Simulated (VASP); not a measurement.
# Ta in VASP: notebook

The runs below take Ta through single point, with PBE.

Everything below comes from runs of VASP 6.6.1. Logs are shortened: lines on timing, memory, paths and dates and some standing lists are left out, and cuts for length are marked.

## Step 1: The cell of the first run

The cell holds a slab with vacuum, 1 atom: a = 2.740 Å, b = 2.740 Å, c = 16.000 Å, α = 90.00°, β = 90.00°, γ = 120.00°.

## Step 2: Single point, PBE, non-collinear spin, zero start, spin-orbit coupling

File INCAR:

```
ALGO = Normal ; DIPOL = 0.5 0.5 0.500
EDIFF = 1E-6 ; ENCUT = 400
GGA = PE ; GGA_COMPAT = F
IDIPOL = 3 ; ISIF = 2
ISMEAR = -1 ; LASPH = T
LCHARG = F ; LDIPOL = T
LMAXMIX = 4 ; LNONCOLLINEAR = T
LORBIT = 11 ; LORBMOM = T
LREAL = F ; LSORBIT = T
LWAVE = F ; MAGMOM = 0 0 0
NBANDS = 22 ; NELM = 200
NELMDL = -8 ; PREC = Accurate
SIGMA = 0.05
```

File KPOINTS:

```
k-points
0
Gamma
  15 15 1
```

File POSCAR:

```
Ta
1.0
    2.7404277307      0.0000000000      0.0000000000
   -1.3702138653      2.3732800320      0.0000000000
    0.0000000000      0.0000000000     16.0000000000
Ta
1
Direct
    0.0000000000      0.0000000000      0.5000000000
```

Potentials or basis: VASP PAW PBE potentials, release 64 (Ta_pv).

Run with:

```console
$ cat potpaw_PBE.64/Ta_pv/POTCAR > POTCAR
$ mpirun -np 1 vasp_ncl > vasp.out
```

OUTCAR:

```text
EDIFF = 1E-6
   ENCUT = 400
   GGA = PE
   ISIF = 2
   ISMEAR = -1
   LASPH = T
   LNONCOLLINEAR = T
   LORBIT = 11
   LREAL = F
   LSORBIT = T
   NELM = 200
   NELMDL = -8
   PREC = Accurate

 ion  position               nearest neighbor table
   1  0.000  0.000  0.500-

  LATTYP: Found a hexagonal cell.
 ALAT       =     2.7404277307
 C/A-ratio  =     5.8385046322

  Lattice vectors:

 A1 = (   2.7404277307,   0.0000000000,   0.0000000000)
 A2 = (  -1.3702138653,   2.3732800320,   0.0000000000)
 A3 = (   0.0000000000,   0.0000000000,  16.0000000000)

Analysis of symmetry for initial positions (statically):
=====================================================================
 Subroutine PRICEL returns:
 Original cell was already a primitive cell.

 Routine SETGRP: Setting up the symmetry group for a
 hexagonal supercell.

 Subroutine GETGRP returns: Found 24 space group operations
 (whereof 24 operations were pure point group operations)
 out of a pool of 24 trial point group operations.

The static configuration has the point symmetry D_6h.

Analysis of symmetry for dynamics (positions and initial velocities):
=====================================================================
 Subroutine PRICEL returns:
 Original cell was already a primitive cell.

 Routine SETGRP: Setting up the symmetry group for a
 hexagonal supercell.

 Subroutine GETGRP returns: Found 24 space group operations
 (whereof 24 operations were pure point group operations)
 out of a pool of 24 trial point group operations.

The dynamic configuration has the point symmetry D_6h.

Analysis of structural, dynamic, and magnetic symmetry:
=====================================================================
 Subroutine PRICEL returns:
 Original cell was already a primitive cell.

 Routine SETGRP: Setting up the symmetry group for a
 hexagonal supercell.

 Subroutine GETGRP returns: Found 24 space group operations
 (whereof 24 operations were pure point group operations)
 out of a pool of 24 trial point group operations.

The overall configuration has the point symmetry D_6h.

 Subroutine INISYM returns: Found 24 space group operations
 (whereof 24 operations are pure point group operations),
 and found     1 'primitive' translations

[... 156 lines left out ...]
      3     -34.5583      1.00000
      4     -34.5583      1.00000
      5     -33.6632      1.00000
      6     -33.6632      1.00000
[... 589 lines left out ...]
     21       6.9482      0.00000
     22       6.9482      0.00000

 [... further k-points ...]

------------------------ aborting loop because EDIFF is reached ----------------------------------------

 vacuum level on the upper side and lower side of the slab       (xc-potential included)        -0.153        -0.153

  FORCE on cell =-STRESS in cart. coord.  units (eV):
  Direction    XX          YY          ZZ          XY          YZ          ZX
  --------------------------------------------------------------------------------------
  -------------------------------------------------------------------------------------
  Total        0.0366586      0.0366586     -0.0115276      0.0000000      0.0000000     -0.0000000
  in kB        0.5644153      0.5644153     -0.1774849      0.0000000      0.0000000     -0.0000000
  external PRESSURE =       0.3171152 kB  Pullay stress =       0.0000000 kB

 VOLUME and BASIS-vectors are now :
 -----------------------------------------------------------------------------
  energy-cutoff  :      400.00
  volume of cell :      104.06
      direct lattice vectors                 reciprocal lattice vectors
     2.740427731  0.000000000  0.000000000     0.364906540  0.210678889  0.000000000
    -1.370213865  2.373280032  0.000000000     0.000000000  0.421357778  0.000000000
     0.000000000  0.000000000 16.000000000     0.000000000  0.000000000  0.062500000

 POSITION                                       TOTAL-FORCE (eV/Angst)
 -----------------------------------------------------------------------------------
      0.00000      0.00000      8.00000         0.000000      0.000000      0.000000
 -----------------------------------------------------------------------------------
    total drift:                               -0.000000      0.000000      0.000000

  FREE ENERGIE OF THE ION-ELECTRON SYSTEM (eV)
  ---------------------------------------------------
  free  energy   TOTEN  =       -10.1890465383 eV

  energy  without entropy=      -10.1785201171  energy(sigma->0) =      -10.18378333

 vacuum level on the upper side and lower side of the slab         1.922         1.922

 orbital moment (x)

 # of ion     p       d       tot
 ----------------------------------------
  1        -0.000  -0.000  -0.000
 ----------------------------------------
           -0.000  -0.000  -0.000

 orbital moment (y)

 # of ion     p       d       tot
 ----------------------------------------
  1        -0.000  -0.000  -0.000
 ----------------------------------------
           -0.000  -0.000  -0.000

 orbital moment (z)

 # of ion     p       d       tot
 ----------------------------------------
  1         0.000   0.000   0.000
 ----------------------------------------
            0.000   0.000   0.000

 Spin-Orbit-Coupling matrix elements

 Ion:    1  E_soc:     -1.4524750
 l=   1
     0.0000000    -0.2145915    -0.2288745
    -0.2145915     0.0000000    -0.2145915
    -0.2288745    -0.2145915     0.0000000
 l=   2
     0.0000000    -0.0043457     0.0000000    -0.0043457    -0.0161740
    -0.0043457     0.0000000    -0.0140408    -0.0065415    -0.0043457
     0.0000000    -0.0140408     0.0000000    -0.0140408     0.0000000
    -0.0043457    -0.0065415    -0.0140408     0.0000000    -0.0043457
    -0.0161740    -0.0043457     0.0000000    -0.0043457     0.0000000
 l=   3
     0.0000000     0.0000000     0.0000000     0.0000000     0.0000000     0.0000000     0.0000000
     0.0000000     0.0000000     0.0000000     0.0000000     0.0000000     0.0000000     0.0000000
     0.0000000     0.0000000     0.0000000     0.0000000     0.0000000     0.0000000     0.0000000
     0.0000000     0.0000000     0.0000000     0.0000000     0.0000000     0.0000000     0.0000000
     0.0000000     0.0000000     0.0000000     0.0000000     0.0000000     0.0000000     0.0000000
     0.0000000     0.0000000     0.0000000     0.0000000     0.0000000     0.0000000     0.0000000
     0.0000000     0.0000000     0.0000000     0.0000000     0.0000000     0.0000000     0.0000000

 total charge

# of ion       s       p       d       tot
------------------------------------------
    1        0.410   6.092   2.444   8.945

 magnetization (x)

# of ion       s       p       d       tot
------------------------------------------
    1       -0.000  -0.000   0.000  -0.000

 magnetization (y)

# of ion       s       p       d       tot
------------------------------------------
    1       -0.000   0.000  -0.000  -0.000

 magnetization (z)

# of ion       s       p       d       tot
------------------------------------------
    1        0.000   0.000   0.000   0.000
```

stdout:

```text
POSCAR found type information on POSCAR Ta
 POSCAR found :  1 types and       1 ions
 scaLAPACK will be used
 LDA part: xc-table for (Slater+PW92), standard interpolation
 POSCAR, INCAR and KPOINTS ok, starting setup
 FFT: planning ... GRIDC
 FFT: planning ... GRID_SOFT
 FFT: planning ... GRID
 WAVECAR not read
 entering main loop
```

Wall time 2.4 min (1 thread of Intel Xeon (Emerald Rapids), shared host); peak memory 0.35 GiB.

What came out:

```
Free energy                                           : -10.1890 eV
Net moment                                            : 0.00 μB per cell
Valence electrons inside the program's atomic spheres : Ta 8.95
```

Moments on the atoms (μB; x, y, z):
```
Ta  0.00 0.00 0.00
```

## Step 3: Single point, PBE

File INCAR:

```
SYSTEM = Ta
PREC = Accurate
ENCUT = 400
EDIFF = 1E-6
ISMEAR = -1
SIGMA = 0.05
LREAL = .FALSE.
LASPH = .TRUE.
NELM = 120
ALGO = Normal
ISIF = 2
LWAVE = .FALSE.
LCHARG = .FALSE.
LDIPOL = .TRUE.
IDIPOL = 3
DIPOL = 0.5 0.5 0.500
GGA = PE
NBANDS = 12
GGA_COMPAT = .FALSE.
NELMDL = -8
```

File KPOINTS:

```
regular mesh
0
G
  15 15 1
  0 0 0
```

POSCAR is that of step 2.

Potentials or basis: VASP PAW PBE potentials, release 64 (Ta_pv).

Run with:

```console
$ cat potpaw_PBE.64/Ta_pv/POTCAR > POTCAR
$ mpirun -np 1 vasp_std > vasp.out
```

Wall time 30 s (1 thread of Intel Xeon 8481C, shared host); peak memory 0.18 GiB.

The run converged. Its results:

| Item | Value |
| --- | --- |
| Free energy | -9.4555 eV |
| Band gap on the k mesh | zero (an odd number of electrons rules out a gap without spin polarisation) |

Levels at points of the mesh, in eV from the Fermi level:
| k point | band 2 | band 3 | band 4 | band 5 | band 6 | band 7 | band 8 | band 9 |
| --- | --- | --- | --- | --- | --- | --- | --- | --- |
| (0.00, 0.00, 0.00) | -33.27 | -33.27 | -6.20 | -1.07 | 0.40 | 1.06 | 1.06 | 4.62 |

Caveat: spin-orbit coupling is left out, which moves the levels of the heavy elements.
